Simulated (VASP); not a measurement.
# Zr (Fm-3m) in VASP: single point with r2SCAN

Aim: the single point of Zr with r2SCAN.

All numbers are computed with VASP 6.6.1; they aren't measurements. Logs are shortened: lines on timing, memory, paths and dates and some standing lists are left out, and cuts for length are marked.

## 1. The cell of the first run

The structure is cubic, space group Fm-3m (No. 225). The conventional cell has a = 4.530 Å, b = 4.530 Å, c = 4.530 Å, α = 90.00°, β = 90.00°, γ = 90.00°. Zr (site symmetry m-3m) has 12 Zr at 3.20 Å within 4.2 Å.

This isn't the form of Zr at room conditions, which is hcp.

## 2. Single point, r2SCAN, collinear spin

Input file POSCAR:

```
Zr
1.0
    0.0000000000      2.2651142321      2.2651142321
    2.2651142321      0.0000000000      2.2651142321
    2.2651142321      2.2651142321      0.0000000000
Zr
1
Direct
    0.0000000000      0.0000000000      0.0000000000
```

Input file INCAR.step1:

```
  PREC = Accurate
  ENCUT = 520
  ISMEAR = -1
  SIGMA = 0.05
  LREAL = F
  LASPH = T
  NELM = 150
  ISPIN = 2
  MAGMOM = 1
  LMAXMIX = 4
  NBANDS = 16
  GGA = PE
  ALGO = Normal
  EDIFF = 1E-4
  LWAVE = T
  LCHARG = F
```

Input file INCAR.step2:

```
  PREC = Accurate
  ENCUT = 520
  EDIFF = 1E-6
  ISMEAR = -1
  SIGMA = 0.05
  LREAL = F
  LASPH = T
  NELM = 150
  ALGO = Normal
  ISIF = 2
  LWAVE = F
  LCHARG = F
  ISPIN = 2
  MAGMOM = 1
  LORBIT = 11
  LMAXMIX = 4
  METAGGA = R2SCAN
  LMIXTAU = T
  NBANDS = 16
  ISTART = 1
```

Input file KPOINTS:

```
regular mesh
0
Gamma
  20 20 20
```

Potentials or basis: VASP PAW PBE potentials, release 64 (Zr_sv).

On the command line:

```sh
> cat potpaw_PBE.64/Zr_sv/POTCAR > POTCAR
> cp INCAR.step1 INCAR
> mpirun -np 1 vasp_std > vasp.out
> cp INCAR.step2 INCAR
> mpirun -np 1 vasp_std > vasp.out
```

OUTCAR:

```text
PREC = Accurate
   ENCUT = 520
   EDIFF = 1E-6
   ISMEAR = -1
   LREAL = F
   LASPH = T
   NELM = 150
   ISIF = 2
   ISPIN = 2
   LORBIT = 11
   METAGGA = R2SCAN
   ISTART = 1

 ion  position               nearest neighbor table
   1  0.000  0.000  0.000-

  LATTYP: Found a face centered cubic cell.
 ALAT       =     4.5302284642

  Lattice vectors:

 A1 = (   0.0000000000,   2.2651142321,   2.2651142321)
 A2 = (   2.2651142321,   0.0000000000,   2.2651142321)
 A3 = (   2.2651142321,   2.2651142321,   0.0000000000)

Analysis of symmetry for initial positions (statically):
=====================================================================
 Subroutine PRICEL returns:
 Original cell was already a primitive cell.

 Routine SETGRP: Setting up the symmetry group for a
 face centered cubic supercell.

 Subroutine GETGRP returns: Found 48 space group operations
 (whereof 48 operations were pure point group operations)
 out of a pool of 48 trial point group operations.

The static configuration has the point symmetry O_h .

Analysis of symmetry for dynamics (positions and initial velocities):
=====================================================================
 Subroutine PRICEL returns:
 Original cell was already a primitive cell.

 Routine SETGRP: Setting up the symmetry group for a
 face centered cubic supercell.

 Subroutine GETGRP returns: Found 48 space group operations
 (whereof 48 operations were pure point group operations)
 out of a pool of 48 trial point group operations.

The dynamic configuration has the point symmetry O_h .

Analysis of structural, dynamic, and magnetic symmetry:
=====================================================================
 Subroutine PRICEL returns:
 Original cell was already a primitive cell.

 Routine SETGRP: Setting up the symmetry group for a
 face centered cubic supercell.

 Subroutine GETGRP returns: Found 48 space group operations
 (whereof 48 operations were pure point group operations)
 out of a pool of 48 trial point group operations.

The overall configuration has the point symmetry O_h .

 Subroutine INISYM returns: Found 48 space group operations
 (whereof 48 operations are pure point group operations),
 and found     1 'primitive' translations

----------------------------------------------------------------------------------------

                                     Primitive cell

  volume of cell :      23.2434

  direct lattice vectors                    reciprocal lattice vectors
     0.000000000  2.265114232  2.265114232    -0.220739419  0.220739419  0.220739419
     2.265114232  0.000000000  2.265114232     0.220739419 -0.220739419  0.220739419
     2.265114232  2.265114232  0.000000000     0.220739419  0.220739419 -0.220739419

  length of vectors
     3.203355267  3.203355267  3.203355267     0.382331889  0.382331889  0.382331889

  position of ions in fractional coordinates (direct lattice)
     0.000000000  0.000000000  0.000000000

  ion indices of the primitive-cell ions
   primitive index   ion index
                 1           1

----------------------------------------------------------------------------------------

 KPOINTS: regular mesh

Automatic generation of k-mesh.
 Grid dimensions read from file:
 generate k-points for:   20   20   20

 Generating k-lattice:

  Cartesian coordinates                     Fractional coordinates (reciprocal lattice)
    -0.011036971  0.011036971  0.011036971     0.050000000  0.000000000  0.000000000
     0.011036971 -0.011036971  0.011036971     0.000000000  0.050000000  0.000000000
     0.011036971  0.011036971 -0.011036971     0.000000000  0.000000000  0.050000000

  Length of vectors
     0.019116594  0.019116594  0.019116594

  Shift w.r.t. Gamma in fractional coordinates (k-lattice)
     0.000000000  0.000000000  0.000000000

 Subroutine IBZKPT returns following result:
 ===========================================

 Found    256 irreducible k-points:

 Following reciprocal coordinates:
            Coordinates               Weight
  0.000000  0.000000  0.000000      1.000000
  0.050000  0.000000  0.000000      8.000000
  0.100000  0.000000  0.000000      8.000000
  0.150000  0.000000  0.000000      8.000000
  0.200000  0.000000  0.000000      8.000000
  0.250000  0.000000  0.000000      8.000000
[... 16 lines left out ...]
 -0.400000  0.050000  0.000000     24.000000
 -0.350000  0.050000  0.000000     24.000000
 [... further k-points ...]
   k-points           NKPTS =    256   k-points in BZ     NKDIM =    256   number of bands    NBANDS=     16
   number of dos      NEDOS =    301   number of ions     NIONS =      1
   total plane-waves  NPLWV =  13824
   dimension x,y,z NGX =    24 NGY =   24 NGZ =   24
   dimension x,y,z NGXF=    48 NGYF=   48 NGZF=   48
   ions per type =               1
   NGX,Y,Z   is equivalent  to a cutoff of  12.46, 12.46, 12.46 a.u.
   NGXF,Y,Z  is equivalent  to a cutoff of  24.91, 24.91, 24.91 a.u.
 SYSTEM =  unknown system
   PREC   = accura    normal or accurate (medium, high low for compatibility)
   ISTART =      1    job   : 0-new  1-cont  2-samecut
   ICHARG =      0    charge: 1-file 2-atom 10-const
   ISPIN  =      2    spin polarized calculation?
   LNONCOLLINEAR =      F non collinear calculations
   LSORBIT =      F    spin-orbit coupling
   LASPH  =      T    aspherical Exc in radial PAW
   ENCUT  =  520.0 eV  38.22 Ry    6.18 a.u.   5.96  5.96  5.96*2*pi/ulx,y,z
   NELM   =    150;   NELMIN=  2; NELMDL=  0     # of ELM steps
   EDIFF  = 0.1E-05   stopping-criterion for ELM
   LREAL  =      F    real-space projection
   EDIFFG = 0.1E-04   stopping-criterion for IOM
   NSW    =      0    number of steps for IOM
   IBRION =     -1    ionic relax: 0-MD 1-quasi-New 2-CG
   NFREE  =      0    steps in history (QN), initial steepest desc. (CG)
   ISIF   =      2    stress and relaxation
   ISYM   =      2    0-nonsym 1-usesym 2-fastsym
   POTIM  = 0.5000    time-step for ionic-motion
   TEBEG  =    0.0;   TEEND  =   0.0 temperature during run
   PSTRESS=    0.0 pullay stress
   NELECT =      12.0000    total number of electrons
   NUPDOWN=      -1.0000    fix difference up-down
   EMIN   =  10.00;   EMAX   =-10.00  energy-range for DOS
   EFERMI =   0.00;   METHOD = LEGACY
   ISMEAR =    -1;   SIGMA  =   0.05  broadening in eV -4-tet -1-fermi 0-gaus
   EFERMI_NEDOS =   21; number of points for ismear=-14 and -15
   IALGO  =     38    algorithm
   IMIX   =      4    mixing-type and parameters
     AMIX     =   0.40;   BMIX     =  1.00
     AMIX_MAG =   1.60;   BMIX_MAG =  1.00
  volume/ion in A,a.u.               =      23.24       156.85
  Fermi-wavevector in a.u.,A,eV,Ry     =   1.313314  2.481803 23.467231  1.724793
  Thomas-Fermi vector in A             =   2.443645
   LORBIT       =     11    0 simple, 1 ext, 2 COOP (PROOUT), +10 PAW based schemes
   METAGGA = R2SCAN    functional components
   LHFCALC =     F    Hartree Fock is set to
   AEXX    =    0.0000 exact exchange contribution
   IVDW    =     0    specifies the selected vdW correction
   LEPSILON=     F    determine dielectric tensor
   LRPA    =     F    only Hartree local field effects (RPA)
 spin polarized calculation
  energy-cutoff  :      520.00
  volume of cell :       23.24
 maximum number of plane-waves:       638
   NGX = 11   NGY = 11   NGZ = 11

 number of electron      12.0000000 magnetization       0.0000080

 number of electron      12.0000000 magnetization      -0.0000004

 Free energy of the ion-electron system (eV)
  ---------------------------------------------------
  ext. energy  EPLUGINS =         0.00000000
  ---------------------------------------------------
  free energy    TOTEN  =       -22.70005008 eV

  energy without entropy =      -22.68864852  energy(sigma->0) =      -22.69434930

 E-fermi :   8.9096     XC(G=0): -11.9747

 val. band max:        8.9068799182   @ k =   0.3000   0.0000   0.0000
 cond. band min:       8.9230306371   @ k =  -0.4000   0.3000   0.1500
 fundamental gap:      0.0161507190
 Fermi energy:         8.9096030632

 spin component 1

 k-point     1 :       0.0000    0.0000    0.0000
  band No.  band energies     occupation
      1     -41.4685      1.00000
      2     -18.2644      1.00000
      3     -18.2644      1.00000
      4     -18.2644      1.00000
      5       3.0274      1.00000
      6      10.0527      0.00000
[... 8 lines left out ...]
     15      28.2772      0.00000
     16      36.0772      0.00000

 k-point     2 :       0.0500    0.0000    0.0000
  band No.  band energies     occupation
      1     -41.4648      1.00000
      2     -18.2911      1.00000
      3     -18.2676      1.00000
      4     -18.2676      1.00000
      5       3.1124      1.00000
      6       9.9673      0.00000
[... 8 lines left out ...]
     15      28.8105      0.00000
     16      35.2558      0.00000
[... 387 lines left out ...]
      5       5.8681      1.00000
      6       9.4293      0.00003
[... 8 lines left out ...]
     15      31.0587      0.00000
     16      32.3221      0.00000

 k-point    24 :      -0.3500    0.0500    0.0000
  band No.  band energies     occupation
      1     -41.3388      1.00000
      2     -19.1194      1.00000
      3     -18.4009      1.00000
      4     -18.3666      1.00000
      5       5.7337      1.00000
      6       9.1186      0.01506
[... 8 lines left out ...]
     15      29.6022      0.00000
     16      31.0828      0.00000

 [... further k-points ...]

 spin component 2

 k-point     1 :       0.0000    0.0000    0.0000
  band No.  band energies     occupation
      1     -41.4685      1.00000
      2     -18.2644      1.00000
      3     -18.2644      1.00000
      4     -18.2644      1.00000
      5       3.0274      1.00000
      6      10.0527      0.00000
[... 8 lines left out ...]
     15      28.2772      0.00000
     16      36.0772      0.00000

 k-point     2 :       0.0500    0.0000    0.0000
  band No.  band energies     occupation
      1     -41.4648      1.00000
      2     -18.2911      1.00000
      3     -18.2676      1.00000
      4     -18.2676      1.00000
      5       3.1124      1.00000
      6       9.9673      0.00000
[... 8 lines left out ...]
     15      28.8105      0.00000
     16      35.2558      0.00000
[... 387 lines left out ...]
      5       5.8681      1.00000
      6       9.4293      0.00003
[... 8 lines left out ...]
     15      31.0587      0.00000
     16      32.3221      0.00000

 k-point    24 :      -0.3500    0.0500    0.0000
  band No.  band energies     occupation
      1     -41.3388      1.00000
      2     -19.1194      1.00000
      3     -18.4009      1.00000
      4     -18.3666      1.00000
      5       5.7337      1.00000
      6       9.1186      0.01506
[... 8 lines left out ...]
     15      29.6022      0.00000
     16      31.0828      0.00000

 [... further k-points ...]
[... 5 lines left out ...]
  --------------------------------------------------------------------------------------
  -------------------------------------------------------------------------------------
  Total        0.0515906      0.0515906      0.0515906     -0.0000000      0.0000000     -0.0000000
  in kB        3.5561542      3.5561542      3.5561542     -0.0000000      0.0000000     -0.0000000
  external PRESSURE =       3.5561542 kB  Pullay stress =       0.0000000 kB

 VOLUME and BASIS-vectors are now :
 -----------------------------------------------------------------------------
  energy-cutoff  :      520.00
  volume of cell :       23.24
      direct lattice vectors                 reciprocal lattice vectors
     0.000000000  2.265114232  2.265114232    -0.220739419  0.220739419  0.220739419
     2.265114232  0.000000000  2.265114232     0.220739419 -0.220739419  0.220739419
     2.265114232  2.265114232  0.000000000     0.220739419  0.220739419 -0.220739419

 POSITION                                       TOTAL-FORCE (eV/Angst)
 -----------------------------------------------------------------------------------
      0.00000      0.00000      0.00000         0.000000      0.000000      0.000000
 -----------------------------------------------------------------------------------
    total drift:                                0.000000      0.000000     -0.000000

  FREE ENERGIE OF THE ION-ELECTRON SYSTEM (eV)
  ---------------------------------------------------
  free  energy   TOTEN  =       -22.7000500788 eV

  energy  without entropy=      -22.6886485154  energy(sigma->0) =      -22.69434930

 total charge

# of ion       s       p       d       tot
------------------------------------------
    1        2.223   5.964   1.602   9.789

 magnetization (x)

# of ion       s       p       d       tot
------------------------------------------
    1        0.000  -0.000  -0.000  -0.000
```

Run time: 11 min. Hardware: 1 thread of Intel Xeon 8259CL, shared host; peak memory 0.26 GiB.

What came out:

```
Free energy                                           : -22.7001 eV
Pressure                                              : 0.4 GPa
Band gap on the k mesh                                : zero (filled and empty bands overlap)
Net moment                                            : 0.00 μB per cell
Valence electrons inside the program's atomic spheres : Zr 9.79
```

Levels at points of the mesh, in eV from the Fermi level:
Spin up:
```csv
k point,band 4,band 5,band 6,band 7,band 8,band 9
"(0.00, 0.00, 0.00)",-27.17,-5.88,1.14,1.14,1.14,3.75
"(0.50, 0.00, 0.00)",-27.30,-3.06,0.98,0.98,1.00,5.52
"(0.50, 0.50, 0.00)",-27.53,-3.09,-2.27,3.04,5.58,6.00
```
Spin down:
```
           k point  band 4  band 5  band 6  band 7  band 8  band 9
(0.00, 0.00, 0.00)  -27.17   -5.88    1.14    1.14    1.14    3.75
(0.50, 0.00, 0.00)  -27.30   -3.06    0.98    0.98    1.00    5.52
(0.50, 0.50, 0.00)  -27.53   -3.09   -2.27    3.04    5.58    6.00
```

Caveat: the PAW data sets were made with another functional, which shifts forces and pressure a little.
